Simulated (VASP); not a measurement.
# InSb3 (P4/mmm) in VASP: single point with PBE

Aim: the single point of InSb3 with PBE.

Program: VASP 6.6.1. These are calculated values, not measurements. Logs are shortened: lines on timing, memory, paths and dates and some standing lists are left out, and cuts for length are marked.

## (1) The cell of the first run

The structure is tetragonal, space group P4/mmm (No. 123). The conventional cell has a = 4.971 Å, b = 4.971 Å, c = 4.899 Å, α = 90.00°, β = 90.00°, γ = 90.00°. Within 4.6 Å of In (site symmetry 4/mmm) lie 12 Sb at 3.49 to 3.51 Å. Sb (site symmetry mmm) has 4 In at 3.49 Å and 8 Sb at 3.49 to 3.51 Å within 4.6 Å. Sb (site symmetry 4/mmm) has 8 Sb at 3.49 Å and 4 In at 3.51 Å within 4.6 Å.

## (2) Single point, PBE

The input, INCAR:

```
PREC = Accurate
ENCUT = 500
EDIFF = 1E-6
ISMEAR = 0
SIGMA = 0.1
LREAL = F
LASPH = T
NELM = 120
ALGO = Normal
ISIF = 2
LWAVE = F
LCHARG = F
GGA = PE
NBANDS = 22
GGA_COMPAT = F
```

The input, KPOINTS:

```
regular mesh
0
Gamma
  8 8 8
```

The input, POSCAR:

```
InSb3
1.0
    4.9707928151      0.0000000000      0.0000000000
    0.0000000000      4.9707928151      0.0000000000
    0.0000000000      0.0000000000      4.8986973101
In Sb
1 3
Direct
    0.0000000000      0.0000000000      0.0000000000
    0.5000000000      0.0000000000      0.5000000000
    0.0000000000      0.5000000000      0.5000000000
    0.5000000000      0.5000000000      0.0000000000
```

Potentials or basis: VASP PAW PBE potentials, release 64 (In_d, Sb).

On the command line:

```bash
> cat potpaw_PBE.64/In_d/POTCAR potpaw_PBE.64/Sb/POTCAR > POTCAR
> mpirun -np 1 vasp_std > vasp.out
```

OUTCAR:

```text
PREC = Accurate
   ENCUT = 500
   EDIFF = 1E-6
   ISMEAR = 0
   LREAL = F
   LASPH = T
   NELM = 120
   ISIF = 2
   GGA = PE

 ion  position               nearest neighbor table
   1  0.000  0.000  0.000-   2 3.49   3 3.49   2 3.49   3 3.49   3 3.49   3 3.49   2 3.49   2 3.49
                             4 3.51   4 3.51   4 3.51   4 3.51
   2  0.500  0.000  0.500-   1 3.49   4 3.49   1 3.49   4 3.49   4 3.49   4 3.49   1 3.49   1 3.49
                             3 3.51   3 3.51   3 3.51   3 3.51
   3  0.000  0.500  0.500-   1 3.49   4 3.49   1 3.49   4 3.49   1 3.49   1 3.49   4 3.49   4 3.49
                             2 3.51   2 3.51   2 3.51   2 3.51
   4  0.500  0.500  0.000-   2 3.49   3 3.49   2 3.49   3 3.49   2 3.49   2 3.49   3 3.49   3 3.49
                             1 3.51   1 3.51   1 3.51   1 3.51

  LATTYP: Found a simple tetragonal cell.
 ALAT       =     4.9707928151
 C/A-ratio  =     0.9854961758

  Lattice vectors:

 A1 = (   4.9707928151,   0.0000000000,   0.0000000000)
 A2 = (   0.0000000000,   4.9707928151,   0.0000000000)
 A3 = (   0.0000000000,   0.0000000000,   4.8986973101)

Analysis of symmetry for initial positions (statically):
=====================================================================
 Subroutine PRICEL returns:
 Original cell was already a primitive cell.

 Routine SETGRP: Setting up the symmetry group for a
 simple tetragonal supercell.

 Subroutine GETGRP returns: Found 16 space group operations
 (whereof 16 operations were pure point group operations)
 out of a pool of 16 trial point group operations.

The static configuration has the point symmetry D_4h.

Analysis of symmetry for dynamics (positions and initial velocities):
=====================================================================
 Subroutine PRICEL returns:
 Original cell was already a primitive cell.

 Routine SETGRP: Setting up the symmetry group for a
 simple tetragonal supercell.

 Subroutine GETGRP returns: Found 16 space group operations
 (whereof 16 operations were pure point group operations)
 out of a pool of 16 trial point group operations.

The dynamic configuration has the point symmetry D_4h.

 Subroutine INISYM returns: Found 16 space group operations
 (whereof 16 operations are pure point group operations),
 and found     1 'primitive' translations

----------------------------------------------------------------------------------------

                                     Primitive cell

  volume of cell :     121.0408

  direct lattice vectors                    reciprocal lattice vectors
     4.970792815  0.000000000  0.000000000     0.201175152  0.000000000  0.000000000
     0.000000000  4.970792815  0.000000000     0.000000000  0.201175152  0.000000000
     0.000000000  0.000000000  4.898697310     0.000000000  0.000000000  0.204135903

  length of vectors
     4.970792815  4.970792815  4.898697310     0.201175152  0.201175152  0.204135903

  position of ions in fractional coordinates (direct lattice)
     0.000000000  0.000000000  0.000000000
     0.500000000  0.000000000  0.500000000
     0.000000000  0.500000000  0.500000000
     0.500000000  0.500000000  0.000000000

  ion indices of the primitive-cell ions
   primitive index   ion index
                 1           1
                 2           2
                 3           3
                 4           4

----------------------------------------------------------------------------------------

 KPOINTS: regular mesh

Automatic generation of k-mesh.
 Grid dimensions read from file:
 generate k-points for:    8    8    8

 Generating k-lattice:

  Cartesian coordinates                     Fractional coordinates (reciprocal lattice)
     0.025146894  0.000000000  0.000000000     0.125000000  0.000000000  0.000000000
     0.000000000  0.025146894  0.000000000     0.000000000  0.125000000  0.000000000
     0.000000000  0.000000000  0.025516988     0.000000000  0.000000000  0.125000000

  Length of vectors
     0.025146894  0.025146894  0.025516988

  Shift w.r.t. Gamma in fractional coordinates (k-lattice)
     0.000000000  0.000000000  0.000000000

 Subroutine IBZKPT returns following result:
 ===========================================

 Found     75 irreducible k-points:

 Following reciprocal coordinates:
            Coordinates               Weight
  0.000000  0.000000  0.000000      1.000000
  0.125000  0.000000  0.000000      4.000000
  0.250000  0.000000  0.000000      4.000000
  0.375000  0.000000  0.000000      4.000000
  0.500000  0.000000  0.000000      2.000000
  0.125000  0.125000  0.000000      4.000000
[... 16 lines left out ...]
  0.375000  0.125000  0.125000     16.000000
  0.500000  0.125000  0.125000      8.000000
 [... further k-points ...]
   k-points           NKPTS =     75   k-points in BZ     NKDIM =     75   number of bands    NBANDS=     22
   number of dos      NEDOS =    301   number of ions     NIONS =      4
   total plane-waves  NPLWV =  46656
   dimension x,y,z NGX =    36 NGY =   36 NGZ =   36
   dimension x,y,z NGXF=    72 NGYF=   72 NGZF=   72
   ions per type =               1   3
   NGX,Y,Z   is equivalent  to a cutoff of  12.04, 12.04, 12.22 a.u.
   NGXF,Y,Z  is equivalent  to a cutoff of  24.08, 24.08, 24.43 a.u.
 SYSTEM =  unknown system
   PREC   = accura    normal or accurate (medium, high low for compatibility)
   ISTART =      0    job   : 0-new  1-cont  2-samecut
   ICHARG =      2    charge: 1-file 2-atom 10-const
   ISPIN  =      1    spin polarized calculation?
   LNONCOLLINEAR =      F non collinear calculations
   LSORBIT =      F    spin-orbit coupling
   LASPH  =      T    aspherical Exc in radial PAW
   ENCUT  =  500.0 eV  36.75 Ry    6.06 a.u.   9.06  9.06  8.93*2*pi/ulx,y,z
   NELM   =    120;   NELMIN=  2; NELMDL= -5     # of ELM steps
   EDIFF  = 0.1E-05   stopping-criterion for ELM
   LREAL  =      F    real-space projection
[... 7 lines left out ...]
   TEBEG  =    0.0;   TEEND  =   0.0 temperature during run
   PSTRESS=    0.0 pullay stress
   NELECT =      28.0000    total number of electrons
   NUPDOWN=      -1.0000    fix difference up-down
   EMIN   =  10.00;   EMAX   =-10.00  energy-range for DOS
   EFERMI =   0.00;   METHOD = LEGACY
   ISMEAR =     0;   SIGMA  =   0.10  broadening in eV -4-tet -1-fermi 0-gaus
   EFERMI_NEDOS =   21; number of points for ismear=-14 and -15
   IALGO  =     38    algorithm
   IMIX   =      4    mixing-type and parameters
     AMIX     =   0.40;   BMIX     =  1.00
     AMIX_MAG =   1.60;   BMIX_MAG =  1.00
  volume/ion in A,a.u.               =      30.26       204.21
  Fermi-wavevector in a.u.,A,eV,Ry     =   1.004963  1.899105 13.741221  1.009951
  Thomas-Fermi vector in A             =   2.137613
   LORBIT       =      0    0 simple, 1 ext, 2 COOP (PROOUT), +10 PAW based schemes
   GGA     = PE    functional components
   LHFCALC =     F    Hartree Fock is set to
   AEXX    =    0.0000 exact exchange contribution
   IVDW    =     0    specifies the selected vdW correction
   LEPSILON=     F    determine dielectric tensor
   LRPA    =     F    only Hartree local field effects (RPA)
 non-spin polarized calculation
 Gauss-broadening in eV      SIGMA  =   0.10
  energy-cutoff  :      500.00
  volume of cell :      121.04
 maximum number of plane-waves:      3094
   NGX = 19   NGY = 19   NGZ = 17

 number of electron      27.9999994 magnetization

 Free energy of the ion-electron system (eV)
  ---------------------------------------------------
  ext. energy  EPLUGINS =         0.00000000
  ---------------------------------------------------
  free energy    TOTEN  =       -14.13935356 eV

  energy without entropy =      -14.13020779  energy(sigma->0) =      -14.13478067

 E-fermi :   6.7712     XC(G=0):  -9.6832

 val. band max:        6.7611472465   @ k =   0.3750   0.1250   0.5000
 cond. band min:       6.8054555732   @ k =   0.5000   0.2500   0.1250
 fundamental gap:      0.0443083267
 Fermi energy:         6.7712008134

 k-point     1 :       0.0000    0.0000    0.0000
  band No.  band energies     occupation
      1      -7.6375      2.00000
      2      -7.6350      2.00000
      3      -7.6259      2.00000
      4      -7.6257      2.00000
      5      -7.6257      2.00000
      6      -4.7716      2.00000
[... 14 lines left out ...]
     21      11.6080      0.00000
     22      11.8853      0.00000

 k-point     2 :       0.1250    0.0000    0.0000
  band No.  band energies     occupation
      1      -7.6362      2.00000
      2      -7.6341      2.00000
      3      -7.6269      2.00000
      4      -7.6267      2.00000
      5      -7.6257      2.00000
      6      -4.6866      2.00000
[... 14 lines left out ...]
     21      12.0572      0.00000
     22      12.0795      0.00000

 k-point     3 :       0.2500    0.0000    0.0000
  band No.  band energies     occupation
      1      -7.6342      2.00000
      2      -7.6311      2.00000
      3      -7.6294      2.00000
      4      -7.6293      2.00000
      5      -7.6256      2.00000
      6      -4.4364      2.00000
[... 14 lines left out ...]
     21      11.7616      0.00000
     22      12.1435      0.00000

 k-point     4 :       0.3750    0.0000    0.0000
  band No.  band energies     occupation
      1      -7.6328      2.00000
      2      -7.6318      2.00000
      3      -7.6318      2.00000
      4      -7.6275      2.00000
      5      -7.6255      2.00000
      6      -4.0490      2.00000
[... 14 lines left out ...]
     21      11.0412      0.00000
     22      12.6225      0.00000

 k-point     5 :       0.5000    0.0000    0.0000
  band No.  band energies     occupation
      1      -7.6328      2.00000
      2      -7.6328      2.00000
      3      -7.6322      2.00000
      4      -7.6260      2.00000
      5      -7.6255      2.00000
      6      -3.7412      2.00000
[... 14 lines left out ...]
     21      10.7081      0.00000
     22      12.8692      0.00000

 k-point     6 :       0.1250    0.1250    0.0000
  band No.  band energies     occupation
      1      -7.6347      2.00000
      2      -7.6335      2.00000
      3      -7.6281      2.00000
      4      -7.6268      2.00000
      5      -7.6266      2.00000
      6      -4.6017      2.00000
[... 14 lines left out ...]
     21      12.0356      0.00000
     22      12.0437      0.00000

 k-point     7 :       0.2500    0.1250    0.0000
  band No.  band energies     occupation
      1      -7.6328      2.00000
      2      -7.6311      2.00000
      3      -7.6303      2.00000
      4      -7.6292      2.00000
      5      -7.6266      2.00000
      6      -4.3520      2.00000
[... 324 lines left out ...]
      6      -3.6539      2.00000
[... 14 lines left out ...]
     21      10.7654      0.00000
     22      13.4658      0.00000

 k-point    21 :       0.1250    0.1250    0.1250
  band No.  band energies     occupation
      1      -7.6342      2.00000
      2      -7.6318      2.00000
      3      -7.6283      2.00000
      4      -7.6279      2.00000
      5      -7.6279      2.00000
      6      -4.5141      2.00000
[... 14 lines left out ...]
     21      11.9211      0.00000
     22      12.0226      0.00000

 k-point    22 :       0.2500    0.1250    0.1250
  band No.  band energies     occupation
      1      -7.6321      2.00000
      2      -7.6312      2.00000
      3      -7.6304      2.00000
      4      -7.6292      2.00000
      5      -7.6277      2.00000
      6      -4.2653      2.00000
[... 14 lines left out ...]
     21      11.9975      0.00000
     22      12.4097      0.00000

 k-point    23 :       0.3750    0.1250    0.1250
  band No.  band energies     occupation
      1      -7.6342      2.00000
      2      -7.6336      2.00000
      3      -7.6301      2.00000
      4      -7.6279      2.00000
      5      -7.6254      2.00000
      6      -3.8799      2.00000
[... 14 lines left out ...]
     21      11.2216      0.00000
     22      12.8922      0.00000

 k-point    24 :       0.5000    0.1250    0.1250
  band No.  band energies     occupation
      1      -7.6354      2.00000
      2      -7.6346      2.00000
      3      -7.6297      2.00000
      4      -7.6278      2.00000
      5      -7.6239      2.00000
      6      -3.5702      2.00000
[... 14 lines left out ...]
     21      10.9024      0.00000
     22      13.3857      0.00000

 [... further k-points ...]

------------------------ aborting loop because EDIFF is reached ----------------------------------------

  FORCE on cell =-STRESS in cart. coord.  units (eV):
  Direction    XX          YY          ZZ          XY          YZ          ZX
  --------------------------------------------------------------------------------------
  -------------------------------------------------------------------------------------
  Total       -2.6159748     -2.6159748     -2.7383689      0.0000000      0.0000000      0.0000000
  in kB      -34.6267882    -34.6267882    -36.2468785      0.0000000      0.0000000      0.0000000
  external PRESSURE =     -35.1668183 kB  Pullay stress =       0.0000000 kB

 VOLUME and BASIS-vectors are now :
 -----------------------------------------------------------------------------
  energy-cutoff  :      500.00
  volume of cell :      121.04
      direct lattice vectors                 reciprocal lattice vectors
     4.970792815  0.000000000  0.000000000     0.201175152  0.000000000  0.000000000
     0.000000000  4.970792815  0.000000000     0.000000000  0.201175152  0.000000000
     0.000000000  0.000000000  4.898697310     0.000000000  0.000000000  0.204135903

 POSITION                                       TOTAL-FORCE (eV/Angst)
 -----------------------------------------------------------------------------------
      0.00000      0.00000      0.00000         0.000000      0.000000      0.000000
      2.48540      0.00000      2.44935         0.000000      0.000000      0.000000
      0.00000      2.48540      2.44935         0.000000      0.000000      0.000000
      2.48540      2.48540      0.00000         0.000000      0.000000      0.000000
 -----------------------------------------------------------------------------------
    total drift:                                0.000000     -0.000000      0.000000

  FREE ENERGIE OF THE ION-ELECTRON SYSTEM (eV)
  ---------------------------------------------------
  free  energy   TOTEN  =       -14.1393535586 eV

  energy  without entropy=      -14.1302077856  energy(sigma->0) =      -14.13478067
```

It took 1.9 min on 1 thread of Intel Xeon 8481C, shared host; peak memory 0.32 GiB.

Results:

| Quantity | Value |
| --- | --- |
| Free energy | -14.1394 eV |
| Pressure | -3.5 GPa |
| Band gap on the k mesh | zero (bands 14 and 15 overlap by 4.01 eV) |

Stress tensor (GPa, compression positive):
```
-3.46  0.00  0.00
 0.00 -3.46  0.00
 0.00  0.00 -3.62
```

Caveat: the cell stands under tension; spin-orbit coupling is left out, which moves the levels of the heavy elements.

The gap in the log of VASP goes by the Fermi energy; the results here count the filled bands.